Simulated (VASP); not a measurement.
The system is PbC.

```
Pb C
1.0
     3.54364    0.00000    0.00000
     0.00000    3.54364    0.00000
     0.00000    0.00000    4.29873
Pb C
1 1
Direct
  0.00000 0.00000 0.00000
  0.00000 0.00000 0.50000
```

The cell was generated, and may not be a known phase.

```yaml
Program: VASP 6.6.1
Task: relaxation of cell and atoms
Functional: PBE
Potentials_or_basis: VASP PAW PBE potentials, release 64 (Pb_d, C)
Cutoff: 600 eV
k_mesh: 6 × 6 × 5
Occupations: gaussian, width 0.2 eV
Spin: no spin polarisation
```

At the start: pressure 1.0 GPa; volume 26.99 Å³/atom.

**Question.** Where does the relaxation end?

**Answer.** Over 14 steps the energy falls by 132.9 meV/atom and the volume is 22.85 Å³/atom (-15.4 %); space group P4/mmm (No. 123, to 0.1 Å) before and after.

Step by step:
| step | energy change (eV) | largest force (eV/Å) | pressure (GPa) | volume (Å³) |
| --- | --- | --- | --- | --- |
| 1 | 0.0000 | 0.0000 | 0.97 | 53.98 |
| 2 | -0.0609 | 0.0000 | 0.17 | 55.24 |
| 3 | -0.1023 | 0.0000 | -1.30 | 56.47 |
| 4 | -0.0398 | 0.0000 | -5.06 | 58.82 |
| 5 | -0.1071 | 0.0000 | -1.92 | 56.91 |
| 6 | -0.1383 | 0.0000 | -2.83 | 55.42 |
| 7 | -0.1552 | 0.0000 | -3.65 | 54.03 |
| 8 | -0.1841 | 0.0000 | -3.33 | 52.46 |
| 9 | -0.2524 | 0.0000 | -1.83 | 47.89 |
| 10 | -0.1323 | 0.0000 | 6.93 | 39.42 |
| 11 | -0.2633 | 0.0000 | -0.90 | 46.26 |
| 12 | -0.2645 | 0.0000 | -0.41 | 45.55 |
| 13 | -0.2655 | 0.0000 | -0.27 | 45.65 |
| 14 | -0.2657 | 0.0000 | -0.20 | 45.69 |

Final structure:
```xyz
2
Lattice="3.1041 0.0000 0.0000 0.0000 3.1041 0.0000 0.0000 0.0000 4.7421" Properties=species:S:1:pos:R:3 pbc="T T T"
Pb    0.0000    0.0000    4.7421
C     0.0000    3.1041    2.3710
```

Caveat: the volume moved by over 15 % at a fixed basis, so the end points are rough.

The PBE cell relaxation behind this (2 atoms in its input) took 6.8 min of wall time on one MPI rank of Intel Xeon 8481C. Command: `mpirun -np 1 vasp_std > vasp.out`. The host was shared with other jobs.
